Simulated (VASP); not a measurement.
# RbTlS (P-1) in VASP: single point with PBE

Aim: the single point of RbTlS with PBE.

Everything below comes from runs of VASP 6.6.1. Logs are shortened: lines on timing, memory, paths and dates and some standing lists are left out, and cuts for length are marked.

## 1. The cell of the first run

The typed cell holds 3 atoms: a = 4.837 Å, b = 4.076 Å, c = 5.498 Å, α = 89.54°, β = 89.91°, γ = 91.75°.

The cell was generated, and may not be a known phase.

## 2. Single point, PBE

Input file INCAR:

```
PREC = Accurate
ENCUT = 500
EDIFF = 1E-6
ISMEAR = 0
SIGMA = 0.15
LREAL = False
LASPH = True
NELM = 120
ALGO = Normal
ISIF = 2
LWAVE = False
LCHARG = False
GGA = PE
NBANDS = 21
GGA_COMPAT = False
```

Input file KPOINTS:

```
regular mesh
0
Gamma
  4 3 2
```

Input file POSCAR:

```
RbTlS
1.0
    4.7201496751      0.9988809548      0.3385520324
   -0.9738106704      3.9556969727      0.1327770652
   -0.3373931042     -0.2211714428      5.4827295152
Rb Tl S
1 1 1
Direct
    0.5000000000      0.5000000000      0.5000000000
    0.0000000000      0.5000000000      0.0000000000
    0.5000000000      0.0000000000      0.0000000000
```

Potentials or basis: VASP PAW PBE potentials, release 64 (Rb_sv, Tl_d, S).

The run is started by

```sh
$ cat potpaw_PBE.64/Rb_sv/POTCAR potpaw_PBE.64/Tl_d/POTCAR potpaw_PBE.64/S/POTCAR > POTCAR
$ mpirun -np 1 vasp_std > vasp.out
```

OUTCAR:

```text
PREC = Accurate
   ENCUT = 500
   EDIFF = 1E-6
   ISMEAR = 0
   LREAL = False
   LASPH = True
   NELM = 120
   ISIF = 2
   GGA = PE

 ion  position               nearest neighbor table
   1  0.500  0.500  0.500-   3 3.41   3 3.41   3 3.44   3 3.44   2 3.66   2 3.66   2 3.66   2 3.66

   2  0.000  0.500  0.000-   3 3.11   3 3.11   3 3.21   3 3.21   1 3.66   1 3.66   1 3.66   1 3.66

   3  0.500  0.000  0.000-   2 3.11   2 3.11   2 3.21   2 3.21   1 3.41   1 3.41   1 3.44   1 3.44

  LATTYP: Found a triclinic cell.
 ALAT       =     8.4351348630
 B/A-ratio  =     0.6517443660
 C/A-ratio  =     0.5733811934
 COS(alpha) =     0.0016066438
 COS(beta)  =     0.5891428965
 COS(gamma) =     0.6487483891

  Lattice vectors:

 A1 = (  -5.3565672413,   3.1779874607,  -5.6885044824)
 A2 = (   0.3373931042,   0.2211714428,  -5.4827295152)
 A3 = (  -4.7201496751,  -0.9988809548,  -0.3385520324)

Analysis of symmetry for initial positions (statically):
=====================================================================
 Subroutine PRICEL returns:
 Original cell was already a primitive cell.

 Routine SETGRP: Setting up the symmetry group for a
 triclinic supercell.

 Subroutine GETGRP returns: Found  2 space group operations
 (whereof  2 operations were pure point group operations)
 out of a pool of  2 trial point group operations.

The static configuration has the point symmetry S_2 .

Analysis of symmetry for dynamics (positions and initial velocities):
=====================================================================
 Subroutine PRICEL returns:
 Original cell was already a primitive cell.

 Routine SETGRP: Setting up the symmetry group for a
 triclinic supercell.

 Subroutine GETGRP returns: Found  2 space group operations
 (whereof  2 operations were pure point group operations)
 out of a pool of  2 trial point group operations.

The dynamic configuration has the point symmetry S_2 .

 Subroutine INISYM returns: Found  2 space group operations
 (whereof  2 operations are pure point group operations),
 and found     1 'primitive' translations

----------------------------------------------------------------------------------------

                                     Primitive cell

  volume of cell :     108.3225

  direct lattice vectors                    reciprocal lattice vectors
     4.720149675  0.998880955  0.338552032     0.200488249  0.048875753  0.014309164
    -0.973810670  3.955696973  0.132777065    -0.051249496  0.239964324  0.006526317
    -0.337393104 -0.221171443  5.482729515    -0.011138785 -0.008829315  0.181349282

  length of vectors
     4.836547694  4.075963139  5.497551623     0.206855335  0.245462788  0.181905446

  position of ions in fractional coordinates (direct lattice)
     0.500000000  0.500000000  0.500000000
     0.000000000  0.500000000  0.000000000
     0.500000000  1.000000000  1.000000000

  ion indices of the primitive-cell ions
   primitive index   ion index
                 1           1
                 2           2
                 3           3

----------------------------------------------------------------------------------------

 KPOINTS: regular mesh

Automatic generation of k-mesh.
 Grid dimensions read from file:
 generate k-points for:    4    3    2

 Generating k-lattice:

  Cartesian coordinates                     Fractional coordinates (reciprocal lattice)
     0.050122062  0.012218938  0.003577291     0.250000000  0.000000000  0.000000000
    -0.017083165  0.079988108  0.002175439    -0.000000000  0.333333333  0.000000000
    -0.005569393 -0.004414657  0.090674641    -0.000000000  0.000000000  0.500000000

  Length of vectors
     0.051713834  0.081820929  0.090952723

  Shift w.r.t. Gamma in fractional coordinates (k-lattice)
     0.000000000  0.000000000  0.000000000

 Subroutine IBZKPT returns following result:
 ===========================================

 Found     14 irreducible k-points:

 Following reciprocal coordinates:
            Coordinates               Weight
  0.000000  0.000000  0.000000      1.000000
  0.250000 -0.000000  0.000000      2.000000
  0.500000 -0.000000  0.000000      1.000000
 -0.000000  0.333333 -0.000000      2.000000
  0.250000  0.333333  0.000000      2.000000
  0.500000  0.333333  0.000000      2.000000
 -0.250000  0.333333 -0.000000      2.000000
 -0.000000 -0.000000  0.500000      1.000000
  0.250000 -0.000000  0.500000      2.000000
  0.500000 -0.000000  0.500000      1.000000
 -0.000000  0.333333  0.500000      2.000000
  0.250000  0.333333  0.500000      2.000000
  0.500000  0.333333  0.500000      2.000000
 -0.250000  0.333333  0.500000      2.000000
   k-points           NKPTS =     14   k-points in BZ     NKDIM =     14   number of bands    NBANDS=     21
   number of dos      NEDOS =    301   number of ions     NIONS =      3
   total plane-waves  NPLWV =  43200
   dimension x,y,z NGX =    36 NGY =   30 NGZ =   40
   dimension x,y,z NGXF=    72 NGYF=   60 NGZF=   80
   ions per type =               1   1   1
   NGX,Y,Z   is equivalent  to a cutoff of  12.37, 12.24, 12.10 a.u.
   NGXF,Y,Z  is equivalent  to a cutoff of  24.75, 24.47, 24.19 a.u.
 SYSTEM =  unknown system
   PREC   = accura    normal or accurate (medium, high low for compatibility)
   ISTART =      0    job   : 0-new  1-cont  2-samecut
   ICHARG =      2    charge: 1-file 2-atom 10-const
   ISPIN  =      1    spin polarized calculation?
   LNONCOLLINEAR =      F non collinear calculations
   LSORBIT =      F    spin-orbit coupling
   LASPH  =      T    aspherical Exc in radial PAW
   ENCUT  =  500.0 eV  36.75 Ry    6.06 a.u.   8.82  7.43 10.02*2*pi/ulx,y,z
   NELM   =    120;   NELMIN=  2; NELMDL= -5     # of ELM steps
   EDIFF  = 0.1E-05   stopping-criterion for ELM
   LREAL  =      F    real-space projection
   EDIFFG = 0.1E-04   stopping-criterion for IOM
   NSW    =      0    number of steps for IOM
   IBRION =     -1    ionic relax: 0-MD 1-quasi-New 2-CG
   NFREE  =      0    steps in history (QN), initial steepest desc. (CG)
   ISIF   =      2    stress and relaxation
   ISYM   =      2    0-nonsym 1-usesym 2-fastsym
   POTIM  = 0.5000    time-step for ionic-motion
   TEBEG  =    0.0;   TEEND  =   0.0 temperature during run
   PSTRESS=    0.0 pullay stress
   NELECT =      28.0000    total number of electrons
   NUPDOWN=      -1.0000    fix difference up-down
   EMIN   =  10.00;   EMAX   =-10.00  energy-range for DOS
   EFERMI =   0.00;   METHOD = LEGACY
   ISMEAR =     0;   SIGMA  =   0.15  broadening in eV -4-tet -1-fermi 0-gaus
   EFERMI_NEDOS =   21; number of points for ismear=-14 and -15
   IALGO  =     38    algorithm
   IMIX   =      4    mixing-type and parameters
     AMIX     =   0.40;   BMIX     =  1.00
     AMIX_MAG =   1.60;   BMIX_MAG =  1.00
  volume/ion in A,a.u.               =      36.11       243.67
  Fermi-wavevector in a.u.,A,eV,Ry     =   1.042849  1.970698 14.796791  1.087533
  Thomas-Fermi vector in A             =   2.177532
   LORBIT       =      0    0 simple, 1 ext, 2 COOP (PROOUT), +10 PAW based schemes
   GGA     = PE    functional components
   LHFCALC =     F    Hartree Fock is set to
   AEXX    =    0.0000 exact exchange contribution
   IVDW    =     0    specifies the selected vdW correction
   LEPSILON=     F    determine dielectric tensor
   LRPA    =     F    only Hartree local field effects (RPA)
 non-spin polarized calculation
 Gauss-broadening in eV      SIGMA  =   0.15
  energy-cutoff  :      500.00
  volume of cell :      108.32
 maximum number of plane-waves:      2764
   NGX = 17   NGY = 15   NGZ = 21

 number of electron      27.9999993 magnetization

 Free energy of the ion-electron system (eV)
  ---------------------------------------------------
  ext. energy  EPLUGINS =         0.00000000
  ---------------------------------------------------
  free energy    TOTEN  =        -8.73314194 eV

  energy without entropy =       -8.71642567  energy(sigma->0) =       -8.72478380

 E-fermi :   2.6703     XC(G=0):  -7.9451

 val. band max:        2.5641348167   @ k =   0.5000  -0.0000   0.5000
 cond. band min:       2.7342069926   @ k =   0.2500  -0.0000   0.5000
 fundamental gap:      0.1700721759
 Fermi energy:         2.6703188371

 k-point     1 :       0.0000    0.0000    0.0000
  band No.  band energies     occupation
      1     -25.0369      2.00000
      2      -9.3930      2.00000
      3      -9.2987      2.00000
      4      -9.1042      2.00000
      5      -8.9792      2.00000
      6      -8.9213      2.00000
[... 13 lines left out ...]
     20       7.9414      0.00000
     21       8.4430      0.00000

 k-point     2 :       0.2500   -0.0000    0.0000
  band No.  band energies     occupation
      1     -25.0353      2.00000
      2      -9.4146      2.00000
      3      -9.2501      2.00000
      4      -9.2241      2.00000
      5      -8.9860      2.00000
      6      -8.8822      2.00000
[... 13 lines left out ...]
     20       8.9056      0.00000
     21       9.0682      0.00000

 k-point     3 :       0.5000   -0.0000    0.0000
  band No.  band energies     occupation
      1     -25.0337      2.00000
      2      -9.5024      2.00000
      3      -9.3317      2.00000
      4      -8.9928      2.00000
      5      -8.9295      2.00000
      6      -8.8815      2.00000
[... 13 lines left out ...]
     20       8.9579      0.00000
     21       9.0716      0.00000
[... 217 lines left out ...]
 k-point    13 :       0.5000    0.3333    0.5000
  band No.  band energies     occupation
      1     -25.0171      2.00000
      2      -9.4531      2.00000
      3      -9.3604      2.00000
      4      -9.2465      2.00000
      5      -8.9750      2.00000
      6      -8.9670      2.00000
[... 13 lines left out ...]
     20       8.6389      0.00000
     21       8.7849      0.00000

 k-point    14 :      -0.2500    0.3333    0.5000
  band No.  band energies     occupation
      1     -25.0184      2.00000
      2      -9.4429      2.00000
      3      -9.3787      2.00000
      4      -9.2639      2.00000
      5      -9.0438      2.00000
      6      -8.9051      2.00000
[... 13 lines left out ...]
     20       8.4105      0.00000
     21       8.6485      0.00000

------------------------ aborting loop because EDIFF is reached ----------------------------------------

  FORCE on cell =-STRESS in cart. coord.  units (eV):
  Direction    XX          YY          ZZ          XY          YZ          ZX
  --------------------------------------------------------------------------------------
  -------------------------------------------------------------------------------------
  Total        0.0081847      0.0830833     -0.0440971      0.1684828     -0.0238990      0.0073162
  in kB        0.1210577      1.2288695     -0.6522317      2.4919980     -0.3534855      0.1082125
  external PRESSURE =       0.2325651 kB  Pullay stress =       0.0000000 kB

 VOLUME and BASIS-vectors are now :
 -----------------------------------------------------------------------------
  energy-cutoff  :      500.00
  volume of cell :      108.32
      direct lattice vectors                 reciprocal lattice vectors
     4.720149675  0.998880955  0.338552032     0.200488249  0.048875753  0.014309164
    -0.973810670  3.955696973  0.132777065    -0.051249496  0.239964324  0.006526317
    -0.337393104 -0.221171443  5.482729515    -0.011138785 -0.008829315  0.181349282

 POSITION                                       TOTAL-FORCE (eV/Angst)
 -----------------------------------------------------------------------------------
      1.70447      2.36670      2.97703         0.000000      0.000000     -0.000000
     -0.48691      1.97785      0.06639        -0.000000     -0.000000     -0.000000
      2.36007      0.49944      0.16928        -0.000000     -0.000000      0.000000
 -----------------------------------------------------------------------------------
    total drift:                               -0.000000      0.000000     -0.000000

  FREE ENERGIE OF THE ION-ELECTRON SYSTEM (eV)
  ---------------------------------------------------
  free  energy   TOTEN  =        -8.7331419370 eV

  energy  without entropy=       -8.7164256719  energy(sigma->0) =       -8.72478380
```

Wall time 23 s (1 thread of Intel Xeon 8481C, shared host); peak memory 0.21 GiB.

Results:

* Free energy: -8.7331 eV
* Pressure: 0.0 GPa
* Band gap on the k mesh: zero (bands 14 and 15 overlap by 0.08 eV)

Stress tensor (GPa, compression positive):
```
 0.01  0.25  0.01
 0.25  0.12 -0.04
 0.01 -0.04 -0.07
```

Caveat: the k points lie up to 0.57 Å⁻¹ apart; spin-orbit coupling is left out, which moves the levels of the heavy elements.

The gap in the log of VASP goes by the Fermi energy; the results here count the filled bands.